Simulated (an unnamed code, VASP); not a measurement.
One calculation of InP, two programs

File POSCAR:

```
InP
1.0
   -0.0620145514      2.9508488361      2.9508488361
    2.9508488361     -0.0620145514      2.9508488361
    2.9508488361      2.9508488361     -0.0620145514
In P
1 1
Direct
   -0.0016536349     -0.0016536349     -0.0016536349
    0.2516536349      0.2516536349      0.2516536349
```

Contents of INCAR.step1:

```
  ALGO = Normal
  EDIFF = 1E-4
  ENCUT = 520
  GGA = PE
  GGA_COMPAT = False
  ISMEAR = -1
  LASPH = True
  LCHARG = False
  LREAL = False
  LSORBIT = True
  LWAVE = True
  MAGMOM = 0 0 0 0 0 0
  NBANDS = 30
  NELM = 150
  PREC = Accurate
  SIGMA = 0.02
```

The input INCAR.step2:

```
  ALGO = Normal
  EDIFF = 1E-6
  ENCUT = 520
  GGA_COMPAT = False
  ISIF = 2
  ISMEAR = -1
  ISTART = 1
  LASPH = True
  LCHARG = True
  LMIXTAU = True
  LORBIT = 11
  LORBMOM = True
  LREAL = False
  LSORBIT = True
  LVHAR = True
  LWAVE = False
  MAGMOM = 0 0 0 0 0 0
  METAGGA = R2SCAN
  NBANDS = 30
  NELM = 150
  PREC = Accurate
  SIGMA = 0.02
```

File KPOINTS:

```
k-points
0
Gamma
  8 8 8
```

Input for the unnamed code:

```yaml
crystal:
  lattice:
    - [-0.0620145514, 2.9508488361, 2.9508488361]
    - [2.9508488361, -0.0620145514, 2.9508488361]
    - [2.9508488361, 2.9508488361, -0.0620145514]
  atoms:
    - { symbol: In, position: [-0.0016536349, -0.0016536349, -0.0016536349] }
    - { symbol: P, position: [0.2516536349, 0.2516536349, 0.2516536349] }
kpoints:
  mp_grid: { grid: [8, 8, 8] }
  band_path:
    path:
      - [0.0, 0.0, 0.0]
      - [-0.5, -0.5, 0.0]
      - [-0.375, -0.375, 0.25]
      - [-0.375, 0.0, 0.375]
      - [0.0, 0.0, 0.5]
      - [-0.5, -0.25, 0.25]
    npoints: 1
hamiltonian:
  xc: r2scan
scf:
  occupations: { method: fermi_dirac, width: 0.02 }
  n_extra_bands: 8
magnetization:
  noncollinear: true
  spin_orbit: true
output:
  forces: true
  stress: true
  eigenvalues: true
  write_density: true
  write_potential: true
  elf: true
  volumetric_format: npy
```

Change from the starting cell: epitaxial_111 strain +2.0%.

Alike in both runs: task single point; functional r2SCAN; k mesh 8 × 8 × 8; occupations fermi-dirac, width 0.02 eV; non-collinear spin, spin-orbit coupling.

|  | VASP | unnamed code |
| --- | --- | --- |
| version | VASP 6.6.1 | unnamed code |
| potentials or method | VASP PAW PBE potentials, release 64 (In_d, P) | plane waves, PAW |
| plane-wave cutoff (eV) | 520 | 500 |
| valence electrons in the cell | 18 | 18 |

```csv
,VASP,unnamed code,unnamed code less VASP
pressure (GPa),-2.0,-1.9,+0.12
"traceless stress, the component that is largest in VASP (GPa)",0.92,0.92,-0.005
```

VASP's potentials were made for PBE, not for r2SCAN.

How long it took:

- unnamed code: 52 s of wall time on 1 NVIDIA H100 GPU, with 2 threads of an AMD EPYC 7R13 (Zen 3).

Each time is that of a single run on a shared host, so it is rough. A time includes anything else that the run computed. The unnamed code was a development build. These times show the scale of the cost.
